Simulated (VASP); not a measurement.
# Ho2O (P4_2/nmc) in VASP: further runs, part 2 of 3

VASP 6.6.1. Earlier steps stand in the parts before.

### Step 4. Single point, PBE (21.08 Å³/atom)

This run uses another cell than the first one, of 21.08 Å³/atom.

INCAR

```
SYSTEM = Ho2O
ALGO     = Normal         ! electronic algorithm
EDIFF    = 1E-6           ! SCF threshold, eV
ENCUT    = 600            ! plane-wave cutoff, eV
GGA      = PE             ! functional
GGA_COMPAT= .False.      
ISIF     = 2              ! what is computed and relaxed
ISMEAR   = 0              ! smearing method
LASPH    = .True.         ! aspherical terms in the spheres
LCHARG   = .False.        ! write CHGCAR
LMAXMIX  = 6              ! l up to which the mixer works
LREAL    = .False.        ! projectors in reciprocal space
LWAVE    = .False.        ! write WAVECAR
NBANDS   = 33             ! bands
NELM     = 200            ! most SCF steps
PREC     = Accurate       ! precision mode
SIGMA    = 0.1            ! smearing width, eV
```

KPOINTS

```
k-points
0
Gamma
  8 8 4
  0 0 0
```

POSCAR

```
Ho2O
1.0
    3.5388570706      0.0000000000      0.0000000000
    0.0000000000      3.5388570706      0.0000000000
    0.0000000000      0.0000000000     10.1015309703
Ho O
4 2
Direct
    0.5000000000      0.0000000000      0.1209761598
    0.5000000000      0.0000000000      0.6209761598
    0.0000000000      0.5000000000      0.3790238402
    0.0000000000      0.5000000000      0.8790238402
    0.0000000000      0.0000000000      0.5000000000
    0.5000000000      0.5000000000      0.0000000000
```

Potentials or basis: VASP PAW PBE potentials, release 64 (Ho_3, O), 4f in core.

Run with:

```bash
$ cat potpaw_PBE.64/Ho_3/POTCAR potpaw_PBE.64/O/POTCAR > POTCAR
$ mpirun -np 1 vasp_std > vasp.out
```

OUTCAR:

```text
SYSTEM = Ho2O
   EDIFF = 1E-6
   ENCUT = 600
   GGA = PE
   ISIF = 2
   ISMEAR = 0
   LASPH = .True.
   LREAL = .False.
   NELM = 200
   PREC = Accurate

 ion  position               nearest neighbor table
   1  0.500  0.000  0.121-   6 2.15   6 2.15   4 3.50   4 3.50   4 3.50   4 3.50   3 3.61   3 3.61
                             3 3.61   3 3.61
   2  0.500  0.000  0.621-   5 2.15   5 2.15   3 3.50   3 3.50   3 3.50   3 3.50   4 3.61   4 3.61
                             4 3.61   4 3.61
   3  0.000  0.500  0.379-   5 2.15   5 2.15   2 3.50   2 3.50   2 3.50   2 3.50   1 3.61   1 3.61
                             1 3.61   1 3.61
   4  0.000  0.500  0.879-   6 2.15   6 2.15   1 3.50   1 3.50   1 3.50   1 3.50   2 3.61   2 3.61
                             2 3.61   2 3.61
   5  0.000  0.000  0.500-   2 2.15   3 2.15   3 2.15   2 2.15
   6  0.500  0.500  0.000-   1 2.15   4 2.15   1 2.15   4 2.15

  LATTYP: Found a simple tetragonal cell.
 ALAT       =     3.5388570706
 C/A-ratio  =     2.8544614176

  Lattice vectors:

 A1 = (   3.5388570706,   0.0000000000,   0.0000000000)
 A2 = (   0.0000000000,   3.5388570706,   0.0000000000)
 A3 = (   0.0000000000,   0.0000000000,  10.1015309703)

Analysis of symmetry for initial positions (statically):
=====================================================================
 Subroutine PRICEL returns:
 Original cell was already a primitive cell.

 Routine SETGRP: Setting up the symmetry group for a
 simple tetragonal supercell.

 Subroutine GETGRP returns: Found 16 space group operations
 (whereof  8 operations were pure point group operations)
 out of a pool of 16 trial point group operations.

The static configuration has the point symmetry D_2d.
 The point group associated with its full space group is D_4h.

Analysis of symmetry for dynamics (positions and initial velocities):
=====================================================================
 Subroutine PRICEL returns:
 Original cell was already a primitive cell.

 Routine SETGRP: Setting up the symmetry group for a
 simple tetragonal supercell.

 Subroutine GETGRP returns: Found 16 space group operations
 (whereof  8 operations were pure point group operations)
 out of a pool of 16 trial point group operations.

The dynamic configuration has the point symmetry D_2d.
 The point group associated with its full space group is D_4h.

 Subroutine INISYM returns: Found 16 space group operations
 (whereof  8 operations are pure point group operations),
 and found     1 'primitive' translations

----------------------------------------------------------------------------------------

                                     Primitive cell

  volume of cell :     126.5066

  direct lattice vectors                    reciprocal lattice vectors
     3.538857071  0.000000000  0.000000000     0.282577109  0.000000000  0.000000000
     0.000000000  3.538857071  0.000000000     0.000000000  0.282577109  0.000000000
     0.000000000  0.000000000 10.101530970     0.000000000  0.000000000  0.098994895

  length of vectors
     3.538857071  3.538857071 10.101530970     0.282577109  0.282577109  0.098994895

[... 42 lines left out ...]

 Following reciprocal coordinates:
            Coordinates               Weight
  0.000000  0.000000  0.000000      1.000000
  0.125000  0.000000  0.000000      4.000000
  0.250000  0.000000  0.000000      4.000000
  0.375000  0.000000  0.000000      4.000000
  0.500000  0.000000  0.000000      2.000000
  0.125000  0.125000  0.000000      4.000000
[... 16 lines left out ...]
  0.375000  0.125000  0.250000     16.000000
  0.500000  0.125000  0.250000      8.000000
 [... further k-points ...]
   k-points           NKPTS =     45   k-points in BZ     NKDIM =     45   number of bands    NBANDS=     33
   number of dos      NEDOS =    301   number of ions     NIONS =      6
   total plane-waves  NPLWV =  65856
   dimension x,y,z NGX =    28 NGY =   28 NGZ =   84
   dimension x,y,z NGXF=    56 NGYF=   56 NGZF=  168
   ions per type =               4   2
   NGX,Y,Z   is equivalent  to a cutoff of  13.15, 13.15, 13.82 a.u.
   NGXF,Y,Z  is equivalent  to a cutoff of  26.31, 26.31, 27.65 a.u.
 SYSTEM =  Ho2O
   PREC   = accura    normal or accurate (medium, high low for compatibility)
   ISTART =      0    job   : 0-new  1-cont  2-samecut
   ICHARG =      2    charge: 1-file 2-atom 10-const
   ISPIN  =      1    spin polarized calculation?
   LNONCOLLINEAR =      F non collinear calculations
   LSORBIT =      F    spin-orbit coupling
   LASPH  =      T    aspherical Exc in radial PAW
   ENCUT  =  600.0 eV  44.10 Ry    6.64 a.u.   7.07  7.07 20.18*2*pi/ulx,y,z
   NELM   =    200;   NELMIN=  2; NELMDL= -5     # of ELM steps
   EDIFF  = 0.1E-05   stopping-criterion for ELM
   LREAL  =      F    real-space projection
   EDIFFG = 0.1E-04   stopping-criterion for IOM
   NSW    =      0    number of steps for IOM
   IBRION =     -1    ionic relax: 0-MD 1-quasi-New 2-CG
   NFREE  =      0    steps in history (QN), initial steepest desc. (CG)
   ISIF   =      2    stress and relaxation
   ISYM   =      2    0-nonsym 1-usesym 2-fastsym
   POTIM  = 0.5000    time-step for ionic-motion
   TEBEG  =    0.0;   TEEND  =   0.0 temperature during run
   PSTRESS=    0.0 pullay stress
   NELECT =      48.0000    total number of electrons
   NUPDOWN=      -1.0000    fix difference up-down
   EMIN   =  10.00;   EMAX   =-10.00  energy-range for DOS
   EFERMI =   0.00;   METHOD = LEGACY
   ISMEAR =     0;   SIGMA  =   0.10  broadening in eV -4-tet -1-fermi 0-gaus
   EFERMI_NEDOS =   21; number of points for ismear=-14 and -15
   IALGO  =     38    algorithm
   IMIX   =      4    mixing-type and parameters
     AMIX     =   0.40;   BMIX     =  1.00
     AMIX_MAG =   1.60;   BMIX_MAG =  1.00
  volume/ion in A,a.u.               =      21.08       142.28
  Fermi-wavevector in a.u.,A,eV,Ry     =   1.185180  2.239665 19.111432  1.404651
  Thomas-Fermi vector in A             =   2.321379
   LORBIT       =      0    0 simple, 1 ext, 2 COOP (PROOUT), +10 PAW based schemes
   GGA     = PE    functional components
   LHFCALC =     F    Hartree Fock is set to
   AEXX    =    0.0000 exact exchange contribution
   IVDW    =     0    specifies the selected vdW correction
   LEPSILON=     F    determine dielectric tensor
   LRPA    =     F    only Hartree local field effects (RPA)
 non-spin polarized calculation
 Gauss-broadening in eV      SIGMA  =   0.10
  energy-cutoff  :      600.00
  volume of cell :      126.51
 maximum number of plane-waves:      4254
   NGX = 15   NGY = 15   NGZ = 41

 number of electron      48.0000003 magnetization

 Free energy of the ion-electron system (eV)
  ---------------------------------------------------
  ext. energy  EPLUGINS =         0.00000000
  ---------------------------------------------------
  free energy    TOTEN  =       -38.94853877 eV

  energy without entropy =      -38.93465261  energy(sigma->0) =      -38.94159569

 E-fermi :   3.9484     XC(G=0): -10.3270

 val. band max:        3.9283280093   @ k =   0.2500   0.2500   0.0000
 cond. band min:       3.9485910946   @ k =   0.3750   0.3750   0.0000
 fundamental gap:      0.0202630853
 Fermi energy:         3.9484239556

 k-point     1 :       0.0000    0.0000    0.0000
  band No.  band energies     occupation
      1     -20.8460      2.00000
      2     -20.6730      2.00000
      3     -20.0047      2.00000
      4     -20.0047      2.00000
      5     -19.9531      2.00000
      6     -19.9220      2.00000
[... 853 lines left out ...]
     32       7.0414      0.00000
     33       7.8184      0.00000

 [... further k-points ...]

------------------------ aborting loop because EDIFF is reached ----------------------------------------

  FORCE on cell =-STRESS in cart. coord.  units (eV):
  Direction    XX          YY          ZZ          XY          YZ          ZX
  --------------------------------------------------------------------------------------
  -------------------------------------------------------------------------------------
  Total        8.7119369      8.7119369      8.7189132      0.0000000      0.0000000      0.0000000
  in kB      110.3346850    110.3346850    110.4230375      0.0000000      0.0000000      0.0000000
  external PRESSURE =     110.3641358 kB  Pullay stress =       0.0000000 kB

 VOLUME and BASIS-vectors are now :
 -----------------------------------------------------------------------------
  energy-cutoff  :      600.00
  volume of cell :      126.51
      direct lattice vectors                 reciprocal lattice vectors
     3.538857071  0.000000000  0.000000000     0.282577109  0.000000000  0.000000000
     0.000000000  3.538857071  0.000000000     0.000000000  0.282577109  0.000000000
     0.000000000  0.000000000 10.101530970     0.000000000  0.000000000  0.098994895

 POSITION                                       TOTAL-FORCE (eV/Angst)
 -----------------------------------------------------------------------------------
      1.76943      0.00000      1.22204         0.000000      0.000000      0.165480
      1.76943      0.00000      6.27281         0.000000      0.000000      0.165480
      0.00000      1.76943      3.82872        -0.000000      0.000000     -0.165480
      0.00000      1.76943      8.87949         0.000000      0.000000     -0.165480
      0.00000      0.00000      5.05077         0.000000     -0.000000      0.000000
      1.76943      1.76943      0.00000        -0.000000      0.000000      0.000000
 -----------------------------------------------------------------------------------
    total drift:                                0.000000      0.000000      0.000000

  FREE ENERGIE OF THE ION-ELECTRON SYSTEM (eV)
  ---------------------------------------------------
  free  energy   TOTEN  =       -38.9485387677 eV

  energy  without entropy=      -38.9346526108  energy(sigma->0) =      -38.94159569
```

It took 4.6 min on 1 thread of Intel Xeon Platinum 8259CL at 2.50GHz (Skylake/Cascade Lake), shared host; peak memory 0.35 GiB.

What came out:

- Free energy: -38.9485 eV
- Pressure: 11.0 GPa
- Largest force: 0.165 eV/Å
- Band gap on the k mesh: zero (bands 24 and 25 overlap by 0.01 eV)

Forces in eV/Å, atoms in the order of the input:
```
Ho   0.000  0.000  0.165
Ho   0.000  0.000  0.165
Ho   0.000  0.000 -0.165
Ho   0.000  0.000 -0.165
O    0.000  0.000  0.000
O    0.000  0.000  0.000
```

Levels at points of the mesh, in eV from the Fermi level:
```
           k point  band 22  band 23  band 24  band 25  band 26  band 27
(0.00, 0.00, 0.00)    -2.32    -2.18    -1.13     0.90     0.94     1.47
(0.50, 0.00, 0.00)    -1.58    -0.75    -0.75     0.71     0.71     2.03
(0.50, 0.50, 0.00)    -0.78     0.00     0.00     0.02     0.02     0.30
(0.00, 0.00, 0.50)    -3.54    -1.28    -1.28     0.65     0.65     2.53
(0.50, 0.00, 0.50)    -1.62    -0.60    -0.60     0.52     0.52     1.93
(0.50, 0.50, 0.50)    -0.79     0.01     0.01     0.01     0.01     0.34
```

Caveat: the cell stands under pressure; spin-orbit coupling is left out, which moves the levels of the heavy elements; the 4f electrons are frozen in the core, so they carry no moment and show no levels; the run has no spin polarisation. Spin polarisation is off, so any magnetic state and its effect on volume and gap are missing.

[end of part 2 of 3]

The gap in the log of VASP goes by the Fermi energy; the results here count the filled bands.